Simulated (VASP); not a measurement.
Write the native input for VASP 6.6.1 that does the following.

```
Task                   : single point
Functional             : PBE
Potentials or basis    : VASP PAW PBE potentials, release 64 (Pb_d, F)
Cutoff                 : 600 eV
k mesh                 : 6 × 6 × 6
Occupations            : gaussian, width 0.1 eV
Spin                   : no spin polarisation
Dipole correction      : no
Further INCAR settings : ALGO = Normal; EDIFF = 1e-06; NBANDS = 21
```

The structure of PbF2 lies in POSCAR:

```
PbF2
1.0
    0.0000000000      2.9636600000      2.9636600000
    2.9636600000      0.0000000000      2.9636600000
    2.9636600000      2.9636600000      0.0000000000
Pb F
1 2
Direct
    0.0000000000      0.0000000000      0.0000000000
    0.2500000000      0.2500000000      0.2500000000
    0.7500000000      0.7500000000      0.7500000000
```

These files were run (other wordings do the same):

INCAR

```
PREC = Accurate ; ENCUT = 600
EDIFF = 1E-6 ; ISMEAR = 0
SIGMA = 0.1 ; LREAL = False
LASPH = True ; NELM = 120
ALGO = Normal ; ISIF = 2
LWAVE = False ; LCHARG = False
GGA = PE ; NBANDS = 21
GGA_COMPAT = False
```

KPOINTS

```
Automatic mesh
0
Gamma
  6 6 6
```

Potentials or basis: VASP PAW PBE potentials, release 64 (Pb_d, F).

Run with:

```console
$ cat potpaw_PBE.64/Pb_d/POTCAR potpaw_PBE.64/F/POTCAR > POTCAR
$ mpirun -np 1 vasp_std > vasp.out
```

Results of the run:

| Quantity | Value |
| --- | --- |
| Pressure | 2.4 GPa |
| Band gap on the k mesh | 4.44 eV (least direct gap 4.56 eV) |

Caveat: spin-orbit coupling is left out, which moves the levels of the heavy elements.

It took 33 s on 1 thread of Intel Xeon 8481C, on a shared host, peak memory 0.21 GiB.
